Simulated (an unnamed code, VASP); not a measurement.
## TiO2 in VASP and in the unnamed code

File INCAR:

```
PREC = Accurate
ENCUT = 600
EDIFF = 1E-6
ISMEAR = 0
SIGMA = 0.02
LREAL = False
LASPH = True
NELM = 120
ALGO = Normal
ISIF = 2
LWAVE = False
LCHARG = False
GGA = PE
NBANDS = 33
GGA_COMPAT = False
```

File KPOINTS:

```
regular mesh
0
Gamma
  10 10 10
```

Contents of POSCAR:

```
TiO2
1.0
   -1.8900000000      1.8900000000      4.7800000000
    1.8900000000     -1.8900000000      4.7800000000
    1.8900000000      1.8900000000     -4.7800000000
Ti O
2 4
Direct
    0.0000000000      0.0000000000      0.0000000000
    0.7500000000      0.2500000000      0.5000000000
    0.2080000000      0.2080000000      0.0000000000
    0.9580000000      0.4580000000      0.5000000000
    0.5420000000      0.0420000000      0.5000000000
    0.7920000000      0.7920000000      0.0000000000
```

Input for the unnamed code:

```yaml
crystal:
  lattice:
    - [-1.89, 1.89, 4.78]
    - [1.89, -1.89, 4.78]
    - [1.89, 1.89, -4.78]
  atoms:
    - { symbol: Ti, position: [0.0, 0.0, 0.0] }
    - { symbol: Ti, position: [0.75, 0.25, 0.5] }
    - { symbol: O, position: [0.208, 0.208, 0.0] }
    - { symbol: O, position: [0.958, 0.458, 0.5] }
    - { symbol: O, position: [0.542, 0.042, 0.5] }
    - { symbol: O, position: [0.792, 0.792, 0.0] }
basis:
  ecutwfc: 420
kpoints:
  mp_grid: { grid: [10, 10, 10] }
hamiltonian:
  xc: pbe
  pseudopotentials: { kind: paw, paw: { folder: soft_1 } }
scf:
  occupations: { method: gaussian, width: 0.02 }
output:
  forces: true
  stress: true
  eigenvalues: true
```

Alike in both runs: task single point; functional PBE; k mesh 10 × 10 × 10; occupations gaussian, width 0.02 eV; no spin polarisation.

|  | VASP | unnamed code |
| --- | --- | --- |
| version | VASP 6.6.1 | unnamed code |
| potentials or method | VASP PAW PBE potentials, release 64 (Ti_sv, O) | scalar-relativistic, plane waves, PAW |
| plane-wave cutoff (eV) | 600 | 420 |
| valence electrons in the cell | 48 | 48 |

|  | VASP | unnamed code | unnamed code less VASP |
| --- | --- | --- | --- |
| gap on the k mesh at the Fermi level (eV) | 2.11 | 2.14 | +0.026 |
| least direct gap on the mesh (eV) | 2.45 | 2.47 | +0.021 |
| pressure (GPa) | 5.1 | 4.6 | -0.48 |
| rms of the force components (eV/Å) | 0.022 | 0.012 | -0.0100 |

Atom by atom the forces differ by 0.010 eV/Å (rms over components). With one functional, cell and mesh, what is left measures potentials, basis and numerics.

Cost of the runs:

|  | VASP | unnamed code |
| --- | --- | --- |
| wall time | not given | 3 s |
| run on | 1 core | 4 threads |
| processor | virtual AMD Turin | Intel Xeon 6975P-C (Granite Rapids) |
| launch command | `mpirun -np 1 vasp_std > vasp.out` | `dft run input.yaml --threads 4 --pin off --max-ram 12288MiB --backend cpu --events-out ev --progress --plain --runs-dir out` |

Each run was timed once on a shared host, so it is rough. A run may also have computed things that aren't shown. The unnamed code was a development build.
